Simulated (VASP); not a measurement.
# Cd3HgO4 (P1) in VASP: relaxation of cell and atoms with PBE

Aim: the relaxation of cell and atoms of Cd3HgO4 with PBE.

Everything below comes from runs of VASP 6.6.1. Logs are shortened: lines on timing, memory, paths and dates and some standing lists are left out, and cuts for length are marked.

## Step 1: The cell of the first run

The typed cell holds 8 atoms: a = 4.805 Å, b = 4.806 Å, c = 4.675 Å, α = 90.28°, β = 90.75°, γ = 88.39°.

## Step 2: Relaxation of cell and atoms, PBE

INCAR reads:

```
SYSTEM = Cd3HgO4
ALGO = Normal
EDIFF = 1E-6
EDIFFG = -0.025
ENCUT = 600
GGA = PE
IBRION = 2
ISIF = 3
ISMEAR = 0
LASPH = .True.
LCHARG = .False.
LREAL = .False.
LWAVE = .False.
NELM = 60
NSW = 80
PREC = Accurate
SIGMA = 0.2
```

KPOINTS reads:

```
k-points
0
Gamma
  4 4 4
  0 0 0
```

POSCAR reads:

```
Cd3HgO4
1.0
    4.8043382702      0.0675816735     -0.0308693465
    0.0675816735      4.8054602529     -0.0111661502
   -0.0308693465     -0.0111661502      4.6748353412
Cd Hg O
3 1 4
Direct
    0.5079518292      0.0153360913      0.4945047697
    0.4989492989      0.5058939374      0.0179949184
   -0.0049689637      0.4997914659      0.5081385753
   -0.0157629355     -0.0099093667     -0.0204984594
    0.0061203076      0.4831759027     -0.0102183002
    0.5185665160      0.4946087085      0.5014373084
    0.0018871983      0.0095467778      0.5185937031
    0.4872567493      0.0015564831     -0.0099525154
```

Potentials or basis: VASP PAW PBE potentials, release 64 (Cd, Hg, O).

Started as:

```
$ cat potpaw_PBE.64/Cd/POTCAR potpaw_PBE.64/Hg/POTCAR potpaw_PBE.64/O/POTCAR > POTCAR
$ mpirun -np 1 vasp_std > vasp.out
```

OUTCAR:

```text
SYSTEM = Cd3HgO4
   EDIFF = 1E-6
   EDIFFG = -0.025
   ENCUT = 600
   GGA = PE
   IBRION = 2
   ISIF = 3
   ISMEAR = 0
   LASPH = .True.
   LREAL = .False.
   NELM = 60
   NSW = 80
   PREC = Accurate

 ion  position               nearest neighbor table
   1  0.508  0.015  0.495-   6 2.31   8 2.32   8 2.36   7 2.37   7 2.44   6 2.50   4 3.20   2 3.25
                             2 3.30   4 3.34   3 3.34   3 3.35   3 3.36   2 3.39   4 3.41   4 3.46
   2  0.499  0.506  0.018-   6 2.26   5 2.38   8 2.39   6 2.42   8 2.43   5 2.44   1 3.25   3 3.28
                             1 3.30   4 3.35   4 3.35   3 3.36   4 3.36   3 3.38   1 3.39   3 3.39
   3  0.995  0.500  0.508-   5 2.25   6 2.29   7 2.36   5 2.43   7 2.45   6 2.52   4 3.22   2 3.28
                             4 3.30   1 3.34   1 3.35   2 3.36   1 3.36   2 3.38   2 3.39   4 3.42
   4  0.984  0.990  0.980-   7 2.16   5 2.38   8 2.39   8 2.42   5 2.44   7 2.52   1 3.20   3 3.22
                             3 3.30   1 3.34   2 3.35   2 3.35   2 3.36   1 3.41   3 3.42   1 3.46
   5  0.006  0.483  0.990-   3 2.25   4 2.38   2 2.38   3 2.43   4 2.44   2 2.44
   6  0.519  0.495  0.501-   2 2.26   3 2.29   1 2.31   2 2.42   1 2.50   3 2.52
   7  0.002  0.010  0.519-   4 2.16   3 2.36   1 2.37   1 2.44   3 2.45   4 2.52
   8  0.487  0.002  0.990-   1 2.32   1 2.36   2 2.39   4 2.39   4 2.42   2 2.43

  LATTYP: Found a triclinic cell.
 ALAT       =     8.1921156976
 B/A-ratio  =     1.2968980897
 C/A-ratio  =     0.5706646204
 COS(alpha) =     0.0015599763
 COS(beta)  =     0.5755063143
 COS(gamma) =     0.7745038585

  Lattice vectors:

 A1 = (   4.7676259432,  -4.7267124292,  -4.6945385375)
 A2 = (   4.6691749232,  -9.5433388323,  -0.0085370461)
 A3 = (   0.0308693465,   0.0111661502,  -4.6748353412)

Analysis of symmetry for initial positions (statically):
=====================================================================
 Subroutine PRICEL returns:
 Original cell was already a primitive cell.

 Routine SETGRP: Setting up the symmetry group for a
 triclinic supercell.

 Subroutine GETGRP returns: Found  1 space group operations
 (whereof  1 operations were pure point group operations)
 out of a pool of  2 trial point group operations.

The static configuration has the point symmetry C_1 .

Analysis of symmetry for dynamics (positions and initial velocities):
=====================================================================
 Subroutine PRICEL returns:
 Original cell was already a primitive cell.

 Routine SETGRP: Setting up the symmetry group for a
 triclinic supercell.

 Subroutine GETGRP returns: Found  1 space group operations
 (whereof  1 operations were pure point group operations)
 out of a pool of  2 trial point group operations.

[... 139 lines left out ...]
   AEXX    =    0.0000 exact exchange contribution
   IVDW    =     0    specifies the selected vdW correction
   LEPSILON=     F    determine dielectric tensor
   LRPA    =     F    only Hartree local field effects (RPA)
 conjugate gradient relaxation of ions
 non-spin polarized calculation
 Gauss-broadening in eV      SIGMA  =   0.20
  energy-cutoff  :      600.00
  volume of cell :      107.90
 maximum number of plane-waves:      3623
 NGX is ok and might be reduce to    40

--------------------------------------- Ionic step        1  -------------------------------------------

 number of electron      71.9999998 magnetization

 Free energy of the ion-electron system (eV)
  ---------------------------------------------------
  ext. energy  EPLUGINS =         0.00000000
  ---------------------------------------------------
  free energy    TOTEN  =       -28.16975831 eV

  energy without entropy =      -28.15356279  energy(sigma->0) =      -28.16166055

------------------------ aborting loop because EDIFF is reached ----------------------------------------

  FORCE on cell =-STRESS in cart. coord.  units (eV):
  Direction    XX          YY          ZZ          XY          YZ          ZX
  --------------------------------------------------------------------------------------
  -------------------------------------------------------------------------------------
  Total        3.6013576      3.6586566      6.4398652     -0.6832646     -0.0489516      0.3894013
  in kB       53.4747208     54.3255237     95.6222710    -10.1454468     -0.7268575      5.7820210
  external PRESSURE =      67.8075052 kB  Pullay stress =       0.0000000 kB
[... 107 lines left out ...]
  FREE ENERGIE OF THE ION-ELECTRON SYSTEM (eV)
  ---------------------------------------------------
  free  energy   TOTEN  =       -28.4330386005 eV

  energy  without entropy=      -28.4179073302  energy(sigma->0) =      -28.42547297

[... ionic steps 4 to 11 ...]

--------------------------------------- Ionic step       12  -------------------------------------------

 number of electron      71.9999976 magnetization

------------------------ aborting loop because EDIFF is reached ----------------------------------------
[... 79 lines left out ...]
--------------------------------------- Ionic step       14  -------------------------------------------

 number of electron      71.9999971 magnetization

 Free energy of the ion-electron system (eV)
  ---------------------------------------------------
  ext. energy  EPLUGINS =         0.00000000
  ---------------------------------------------------
  free energy    TOTEN  =       -28.53771839 eV

  energy without entropy =      -28.52224191  energy(sigma->0) =      -28.52998015

 E-fermi :   2.3788     XC(G=0): -11.3431

 val. band max:        2.2608991500   @ k =   0.5000   0.5000   0.5000
 cond. band min:       2.5593812698   @ k =  -0.0000  -0.0000   0.2500
 fundamental gap:      0.2984821198
 Fermi energy:         2.3787989139

 k-point     1 :       0.0000    0.0000    0.0000
  band No.  band energies     occupation
      1     -15.4356      2.00000
      2     -14.9049      2.00000
      3     -14.9038      2.00000
      4     -14.7993      2.00000
      5      -5.3688      2.00000
      6      -5.3686      2.00000
[... 1093 lines left out ...]
     42       8.9879      0.00000
     43       8.9894      0.00000

 [... further k-points ...]

------------------------ aborting loop because EDIFF is reached ----------------------------------------

  FORCE on cell =-STRESS in cart. coord.  units (eV):
  Direction    XX          YY          ZZ          XY          YZ          ZX
  --------------------------------------------------------------------------------------
  -------------------------------------------------------------------------------------
  Total       -0.1043433     -0.1055462     -0.1248883     -0.0296857      0.0019012      0.0174062
  in kB       -1.4885304     -1.5056905     -1.7816197     -0.4234872      0.0271214      0.2483110
  external PRESSURE =      -1.5919469 kB  Pullay stress =       0.0000000 kB
[... 23 lines left out ...]
  FREE ENERGIE OF THE ION-ELECTRON SYSTEM (eV)
  ---------------------------------------------------
  free  energy   TOTEN  =       -28.5377183883 eV

  energy  without entropy=      -28.5222419124  energy(sigma->0) =      -28.52998015

 reached required accuracy - stopping structural energy minimisation
```

Run time: 23 min. Hardware: 1 thread of Intel Xeon Platinum 8488C (Sapphire Rapids), shared host; peak memory 0.39 GiB.

What came out:

```yaml
Free_energy: -28.5377 eV
Relaxed_volume: 14.04 Å³/atom
Relaxed_cell: a = 4.823 Å, b = 4.823 Å, c = 4.828 Å, α = 90.00°, β = 90.03°, γ = 89.95°
Space_group_after_relaxing_to_0.1_Å: Pm-3m (No. 221)
Energy_gained_by_relaxing: 46.0 meV/atom
Ionic_steps: 14
Pressure_after_relaxing: -0.2 GPa
Largest_force_after_relaxing: 0.025 eV/Å
Band_gap_on_the_k_mesh: zero (bands 36 and 37 overlap by 1.80 eV)
```

Forces on the atoms (eV/Å):
```
Cd  -0.014 -0.007  0.016
Cd  -0.012  0.014 -0.012
Cd  -0.003  0.012  0.006
Hg  -0.002  0.005  0.011
O    0.013 -0.003 -0.015
O   -0.010 -0.008  0.018
O    0.014 -0.005 -0.004
O    0.013 -0.007 -0.020
```

Step by step:
| step | energy change (eV) | largest force (eV/Å) | pressure (GPa) | volume (Å³) |
| --- | --- | --- | --- | --- |
| 1 | 0.0000 | 1.6319 | 6.78 | 107.90 |
| 2 | -0.2344 | 0.2750 | -4.55 | 117.05 |
| 3 | -0.2633 | 0.4436 | -2.09 | 114.51 |
| 4 | -0.3244 | 0.2561 | -0.42 | 112.65 |
| 5 | -0.3391 | 0.2091 | 1.03 | 111.25 |
| 6 | -0.3537 | 0.1781 | -0.01 | 112.17 |
| 7 | -0.3557 | 0.1733 | -0.51 | 112.64 |
| 8 | -0.3615 | 0.0988 | 0.04 | 112.11 |
| 9 | -0.3625 | 0.0827 | 0.40 | 111.79 |
| 10 | -0.3649 | 0.0739 | -0.12 | 112.27 |
| 11 | -0.3651 | 0.0834 | -0.25 | 112.40 |
| 12 | -0.3669 | 0.0653 | 0.00 | 112.16 |
| 13 | -0.3673 | 0.0529 | 0.19 | 111.98 |
| 14 | -0.3680 | 0.0246 | -0.16 | 112.31 |

Final structure:
```xyz
8
Lattice="4.8232 0.0022 -0.0013 0.0021 4.8232 -0.0002 -0.0012 0.0000 4.8277" Properties=species:S:1:pos:R:3 pbc="T T T"
Cd    2.4134    0.0030    2.4107
Cd    2.4145    2.4105    0.0005
Cd    0.0035    2.4096    2.4135
Hg    4.8228    4.8226    4.8233
O     4.8221    2.4128    0.0018
O     2.4148    2.4160    2.4113
O     4.8205    0.0033    2.4124
O     2.4074    0.0025    0.0024
```

Caveat: spin-orbit coupling is left out, which moves the levels of the heavy elements.

The gap in the log of VASP goes by the Fermi energy; the results here count the filled bands.